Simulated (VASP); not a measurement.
**Bi3Mo: single point with PBE**

Crystal: Bi3Mo.

```xyz
4
Lattice="0.0000 3.7209 3.7209 3.7209 0.0000 3.7209 3.7209 3.7209 0.0000" Properties=species:S:1:pos:R:3 pbc="T T T"
Bi    1.8604    1.8604    1.8604
Bi    5.5813    5.5813    5.5813
Bi    3.7209    3.7209    3.7209
Mo    0.0000    0.0000    0.0000
```

The cell was generated, and may not be a known phase.

| Item | Value |
| --- | --- |
| Program | VASP 6.6.1 |
| Task | single point |
| Functional | PBE |
| Potentials or basis | VASP PAW PBE potentials, release 64 (Bi_d, Mo_sv) |
| Cutoff | 500 eV |
| k mesh | 4 × 4 × 4 |
| Occupations | gaussian, width 0.1 eV |
| Spin | collinear spin |
| Starting moments | [0.0, 0.0, 0.0, 1.0] μB |
| Dipole correction | no |
| Further INCAR settings | ALGO = Normal; EDIFF = 1e-06; NBANDS = 42 |

- Pressure: -0.1 GPa
- Band gap on the k mesh: zero (filled and empty bands overlap)
- Net moment: 1.03 μB per cell
- Site moments: Bi -0.01, -0.03 (each value once); Mo +0.88 μB
- Valence electrons inside the program's atomic spheres: Bi 12.82, 12.76 (each value once); Mo 12.12

Levels at points of the mesh, in eV from the Fermi level:
Spin up:
| k point | band 28 | band 29 | band 30 | band 31 | band 32 | band 33 |
| --- | --- | --- | --- | --- | --- | --- |
| (0.00, 0.00, 0.00) | -2.24 | -0.96 | -0.96 | 0.99 | 0.99 | 0.99 |
| (0.50, 0.00, 0.00) | -1.07 | -1.07 | 0.15 | 0.43 | 0.77 | 0.77 |
| (0.50, 0.50, 0.00) | -0.73 | -0.49 | 0.21 | 0.53 | 2.57 | 2.94 |
Spin down:
| k point | band 25 | band 26 | band 27 | band 28 | band 29 | band 30 | band 31 | band 32 | band 33 | band 34 |
| --- | --- | --- | --- | --- | --- | --- | --- | --- | --- | --- |
| (0.00, 0.00, 0.00) | -3.38 | -2.27 | -2.27 | -2.27 | -0.28 | -0.28 | 1.11 | 1.11 | 1.11 | 2.34 |
| (0.50, 0.00, 0.00) | -3.33 | -1.70 | -1.70 | -0.59 | -0.59 | 0.46 | 0.66 | 1.38 | 1.38 | 2.68 |
| (0.50, 0.50, 0.00) | -3.50 | -0.80 | -0.80 | 0.00 | 0.23 | 0.52 | 0.74 | 2.56 | 3.04 | 3.04 |

It took 73 s on 1 thread of Intel(R) Xeon(R) Processor (Emerald Rapids), with other jobs on the host, peak memory 0.3 GiB.

Caveat: the k points lie up to 0.37 Å⁻¹ apart, too coarse for converged energies and pressures of a metal; spin-orbit coupling is left out, which moves the levels of the heavy elements.
